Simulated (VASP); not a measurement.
# C in VASP: single point with LDA

Aim: the single point of C with LDA.

All numbers are computed with VASP 6.6.1; they aren't measurements. Logs are shortened: lines on timing, memory, paths and dates and some standing lists are left out, and cuts for length are marked.

### 1 The cell of the first run

The typed cell holds 4 atoms: a = 2.428 Å, b = 2.428 Å, c = 6.022 Å, α = 90.00°, β = 90.00°, γ = 120.00°.

### 2 Single point, LDA

File INCAR:

```
SYSTEM = C
PREC = Accurate ; ENCUT = 600
EDIFF = 1E-6 ; ISMEAR = 1
SIGMA = 0.1 ; LREAL = .FALSE.
LASPH = .TRUE. ; NELM = 120
ALGO = Normal ; ISIF = 2
LWAVE = .FALSE. ; LCHARG = .FALSE.
NBANDS = 16 ; GGA_COMPAT = .FALSE.
```

File KPOINTS:

```
Automatic mesh
0
G
  10 10 1
  0 0 0
```

File POSCAR:

```
C
1.0
    2.4282721148      0.0000000000      0.0000000000
   -1.2141360574      2.1029453387      0.0000000000
    0.0000000000      0.0000000000      6.0216883475
C
4
Direct
    0.0000000000      0.0000000000      0.7499724189
    0.0000000000      0.0000000000      0.2500275811
    0.3333333333      0.6666666667      0.2500263559
    0.6666666667      0.3333333333      0.7499736441
```

Potentials or basis: VASP PAW LDA potentials, release 64 (C).

Started as:

```console
cat potpaw_LDA.64/C/POTCAR > POTCAR
mpirun -np 1 vasp_std > vasp.out
```

OUTCAR:

```text
SYSTEM = C
   PREC = Accurate
   ENCUT = 600
   EDIFF = 1E-6
   ISMEAR = 1
   LREAL = .FALSE.
   LASPH = .TRUE.
   NELM = 120
   ISIF = 2

 ion  position               nearest neighbor table
   1  0.000  0.000  0.750-   4 1.40   4 1.40   4 1.40
   2  0.000  0.000  0.250-   3 1.40   3 1.40   3 1.40
   3  0.333  0.667  0.250-   2 1.40   2 1.40   2 1.40
   4  0.667  0.333  0.750-   1 1.40   1 1.40   1 1.40

  LATTYP: Found a hexagonal cell.
 ALAT       =     2.4282721148
 C/A-ratio  =     2.4798243619

  Lattice vectors:

 A1 = (   2.4282721148,   0.0000000000,   0.0000000000)
 A2 = (  -1.2141360574,   2.1029453387,   0.0000000000)
 A3 = (   0.0000000000,   0.0000000000,   6.0216883475)

Analysis of symmetry for initial positions (statically):
=====================================================================
 Subroutine PRICEL returns:
 Original cell was already a primitive cell.

 Routine SETGRP: Setting up the symmetry group for a
 hexagonal supercell.

 Subroutine GETGRP returns: Found 12 space group operations
 (whereof 12 operations were pure point group operations)
 out of a pool of 24 trial point group operations.

The static configuration has the point symmetry D_3d.

Analysis of symmetry for dynamics (positions and initial velocities):
=====================================================================
 Subroutine PRICEL returns:
 Original cell was already a primitive cell.

 Routine SETGRP: Setting up the symmetry group for a
 hexagonal supercell.

 Subroutine GETGRP returns: Found 12 space group operations
 (whereof 12 operations were pure point group operations)
 out of a pool of 24 trial point group operations.

The dynamic configuration has the point symmetry D_3d.

 Subroutine INISYM returns: Found 12 space group operations
 (whereof 12 operations are pure point group operations),
 and found     1 'primitive' translations

----------------------------------------------------------------------------------------

                                     Primitive cell

  volume of cell :      30.7499

  direct lattice vectors                    reciprocal lattice vectors
     2.428272115  0.000000000  0.000000000     0.411815461  0.237761767  0.000000000
    -1.214136057  2.102945339  0.000000000     0.000000000  0.475523534  0.000000000
     0.000000000  0.000000000  6.021688347     0.000000000  0.000000000  0.166066382

  length of vectors
     2.428272115  2.428272115  6.021688347     0.475523534  0.475523534  0.166066382

  position of ions in fractional coordinates (direct lattice)
     0.000000000  0.000000000  0.749972419
     0.000000000  0.000000000  0.250027581
     0.333333333  0.666666667  0.250026356
     0.666666667  0.333333333  0.749973644

  ion indices of the primitive-cell ions
   primitive index   ion index
                 1           1
                 2           2
                 3           3
                 4           4

----------------------------------------------------------------------------------------

 KPOINTS: Automatic mesh

Automatic generation of k-mesh.
 Grid dimensions read from file:
 generate k-points for:   10   10    1

 Generating k-lattice:

  Cartesian coordinates                     Fractional coordinates (reciprocal lattice)
     0.041181546  0.023776177  0.000000000     0.100000000  0.000000000  0.000000000
     0.000000000  0.047552353  0.000000000     0.000000000  0.100000000  0.000000000
     0.000000000  0.000000000  0.166066382     0.000000000  0.000000000  1.000000000

  Length of vectors
     0.047552353  0.047552353  0.166066382

  Shift w.r.t. Gamma in fractional coordinates (k-lattice)
     0.000000000  0.000000000  0.000000000

 Subroutine IBZKPT returns following result:
 ===========================================

 Found     14 irreducible k-points:

 Following reciprocal coordinates:
            Coordinates               Weight
  0.000000  0.000000  0.000000      1.000000
  0.100000  0.000000  0.000000      6.000000
  0.200000  0.000000  0.000000      6.000000
  0.300000  0.000000  0.000000      6.000000
  0.400000  0.000000  0.000000      6.000000
  0.500000  0.000000  0.000000      3.000000
  0.100000  0.100000  0.000000      6.000000
  0.200000  0.100000  0.000000     12.000000
  0.300000  0.100000  0.000000     12.000000
  0.400000  0.100000  0.000000     12.000000
  0.200000  0.200000  0.000000      6.000000
  0.300000  0.200000  0.000000     12.000000
  0.400000  0.200000  0.000000      6.000000
  0.300000  0.300000  0.000000      6.000000
   k-points           NKPTS =     14   k-points in BZ     NKDIM =     14   number of bands    NBANDS=     16
   number of dos      NEDOS =    301   number of ions     NIONS =      4
   total plane-waves  NPLWV =  19200
   dimension x,y,z NGX =    20 NGY =   20 NGZ =   48
   dimension x,y,z NGXF=    40 NGYF=   40 NGZF=   96
   ions per type =               4
   NGX,Y,Z   is equivalent  to a cutoff of  13.69, 13.69, 13.25 a.u.
   NGXF,Y,Z  is equivalent  to a cutoff of  27.39, 27.39, 26.50 a.u.
 SYSTEM =  C
   PREC   = accura    normal or accurate (medium, high low for compatibility)
   ISTART =      0    job   : 0-new  1-cont  2-samecut
   ICHARG =      2    charge: 1-file 2-atom 10-const
   ISPIN  =      1    spin polarized calculation?
   LNONCOLLINEAR =      F non collinear calculations
   LSORBIT =      F    spin-orbit coupling
   LASPH  =      T    aspherical Exc in radial PAW
   ENCUT  =  600.0 eV  44.10 Ry    6.64 a.u.   4.85  4.85 12.03*2*pi/ulx,y,z
   NELM   =    120;   NELMIN=  2; NELMDL= -5     # of ELM steps
   EDIFF  = 0.1E-05   stopping-criterion for ELM
   LREAL  =      F    real-space projection
   EDIFFG = 0.1E-04   stopping-criterion for IOM
   NSW    =      0    number of steps for IOM
   IBRION =     -1    ionic relax: 0-MD 1-quasi-New 2-CG
   NFREE  =      0    steps in history (QN), initial steepest desc. (CG)
   ISIF   =      2    stress and relaxation
   ISYM   =      2    0-nonsym 1-usesym 2-fastsym
   POTIM  = 0.5000    time-step for ionic-motion
   TEBEG  =    0.0;   TEEND  =   0.0 temperature during run
   PSTRESS=    0.0 pullay stress
   NELECT =      16.0000    total number of electrons
   NUPDOWN=      -1.0000    fix difference up-down
   EMIN   =  10.00;   EMAX   =-10.00  energy-range for DOS
   EFERMI =   0.00;   METHOD = LEGACY
   ISMEAR =     1;   SIGMA  =   0.10  broadening in eV -4-tet -1-fermi 0-gaus
   EFERMI_NEDOS =   21; number of points for ismear=-14 and -15
   IALGO  =     38    algorithm
   IMIX   =      4    mixing-type and parameters
     AMIX     =   0.40;   BMIX     =  1.00
     AMIX_MAG =   1.60;   BMIX_MAG =  1.00
  volume/ion in A,a.u.               =       7.69        51.88
  Fermi-wavevector in a.u.,A,eV,Ry     =   1.316741  2.488279 23.589867  1.733806
  Thomas-Fermi vector in A             =   2.446831
   LORBIT       =      0    0 simple, 1 ext, 2 COOP (PROOUT), +10 PAW based schemes
   GGA     = CA    functional components
   LHFCALC =     F    Hartree Fock is set to
   AEXX    =    0.0000 exact exchange contribution
   IVDW    =     0    specifies the selected vdW correction
   LEPSILON=     F    determine dielectric tensor
   LRPA    =     F    only Hartree local field effects (RPA)
 non-spin polarized calculation
 Methfessel and Paxton  Order N= 1 SIGMA  =   0.10
  energy-cutoff  :      600.00
  volume of cell :       30.75
 maximum number of plane-waves:      1036
 NGX is ok and might be reduce to    20

 number of electron      16.0000002 magnetization

 Free energy of the ion-electron system (eV)
  ---------------------------------------------------
  ext. energy  EPLUGINS =         0.00000000
  ---------------------------------------------------
  free energy    TOTEN  =       -40.21318420 eV

  energy without entropy =      -40.21353207  energy(sigma->0) =      -40.21330016

 E-fermi :   5.7361     XC(G=0): -11.5315

 val. band max:        5.6518918868   @ k =   0.3000   0.3000   0.0000
 cond. band min:       6.3802486907   @ k =   0.3000   0.3000   0.0000
 fundamental gap:      0.7283568039
 Fermi energy:         5.7360801081

 k-point     1 :       0.0000    0.0000    0.0000
  band No.  band energies     occupation
      1     -14.0502      2.00000
      2     -13.3629      2.00000
      3      -3.5391      2.00000
      4      -0.1685      2.00000
      5       2.9499      2.00000
      6       2.9499      2.00000
[... 8 lines left out ...]
     15      18.0764      0.00000
     16      19.0000      0.00000

 k-point     2 :       0.1000    0.0000    0.0000
  band No.  band energies     occupation
      1     -13.8043      2.00000
      2     -13.1264      2.00000
      3      -3.2361      2.00000
      4       0.1061      2.00000
      5       2.0100      2.00000
      6       2.1112      2.00000
[... 8 lines left out ...]
     15      17.2761      0.00000
     16      19.1638      0.00000

 k-point     3 :       0.2000    0.0000    0.0000
  band No.  band energies     occupation
      1     -13.0702      2.00000
      2     -12.4197      2.00000
      3      -2.3343      2.00000
      4      -0.2284      2.00000
      5      -0.0343      2.00000
      6       0.9131      2.00000
[... 8 lines left out ...]
     15      18.2379      0.00000
     16      19.6110      0.00000

 k-point     4 :       0.3000    0.0000    0.0000
  band No.  band energies     occupation
      1     -11.8607      2.00000
      2     -11.2549      2.00000
      3      -2.9268      2.00000
      4      -2.6345      2.00000
      5      -0.8668      2.00000
      6       0.3235      2.00000
[... 8 lines left out ...]
     15      21.3665      0.00000
     16      21.5364      0.00000
[... 134 lines left out ...]
 k-point    12 :       0.3000    0.2000    0.0000
  band No.  band energies     occupation
      1      -9.5190      2.00000
      2      -9.0026      2.00000
      3      -5.1202      2.00000
      4      -4.8004      2.00000
      5      -2.8376      2.00000
      6      -2.6054      2.00000
[... 8 lines left out ...]
     15      19.0492      0.00000
     16      19.1097      0.00000

 k-point    13 :       0.4000    0.2000    0.0000
  band No.  band energies     occupation
      1      -7.7808      2.00000
      2      -7.5412      2.00000
      3      -6.8873      2.00000
      4      -6.7322      2.00000
      5      -3.1509      2.00000
      6      -2.8899      2.00000
[... 8 lines left out ...]
     15      18.1637      0.00000
     16      18.6717      0.00000

 k-point    14 :       0.3000    0.3000    0.0000
  band No.  band energies     occupation
      1      -7.7792      2.00000
      2      -7.3508      2.00000
      3      -5.9361      2.00000
      4      -5.7280      2.00000
      5      -4.5546      2.00000
      6      -4.4202      2.00000
[... 8 lines left out ...]
     15      18.5161      0.00000
     16      21.1487      0.00000

------------------------ aborting loop because EDIFF is reached ----------------------------------------

  FORCE on cell =-STRESS in cart. coord.  units (eV):
  Direction    XX          YY          ZZ          XY          YZ          ZX
  --------------------------------------------------------------------------------------
  -------------------------------------------------------------------------------------
  Total        2.0650653      2.0650653      1.7822432      0.0000000      0.0000000      0.0000000
  in kB      107.5971484    107.5971484     92.8611229      0.0000000      0.0000000      0.0000000
  external PRESSURE =     102.6851399 kB  Pullay stress =       0.0000000 kB

 VOLUME and BASIS-vectors are now :
 -----------------------------------------------------------------------------
  energy-cutoff  :      600.00
  volume of cell :       30.75
      direct lattice vectors                 reciprocal lattice vectors
     2.428272115  0.000000000  0.000000000     0.411815461  0.237761767  0.000000000
    -1.214136057  2.102945339  0.000000000     0.000000000  0.475523534  0.000000000
     0.000000000  0.000000000  6.021688347     0.000000000  0.000000000  0.166066382

 POSITION                                       TOTAL-FORCE (eV/Angst)
 -----------------------------------------------------------------------------------
      0.00000      0.00000      4.51610        -0.000000      0.000000      0.000430
      0.00000      0.00000      1.50559         0.000000     -0.000000     -0.000430
     -0.00000      1.40196      1.50558         0.000000      0.000000     -0.000201
      1.21414      0.70098      4.51611         0.000000     -0.000000      0.000201
 -----------------------------------------------------------------------------------
    total drift:                               -0.000000      0.000000      0.000000

  FREE ENERGIE OF THE ION-ELECTRON SYSTEM (eV)
  ---------------------------------------------------
  free  energy   TOTEN  =       -40.2131841981 eV

  energy  without entropy=      -40.2135320724  energy(sigma->0) =      -40.21330016
```

It used 6.2 s of CPU time on 1 thread of Intel(R) Xeon(R) Processor (Emerald Rapids) (shared host).

What came out:

```yaml
Free_energy: -40.2132 eV
Pressure: 10.3 GPa
```

Caveat: the k points lie up to 1.04 Å⁻¹ apart, too coarse for converged energies, forces and pressures.
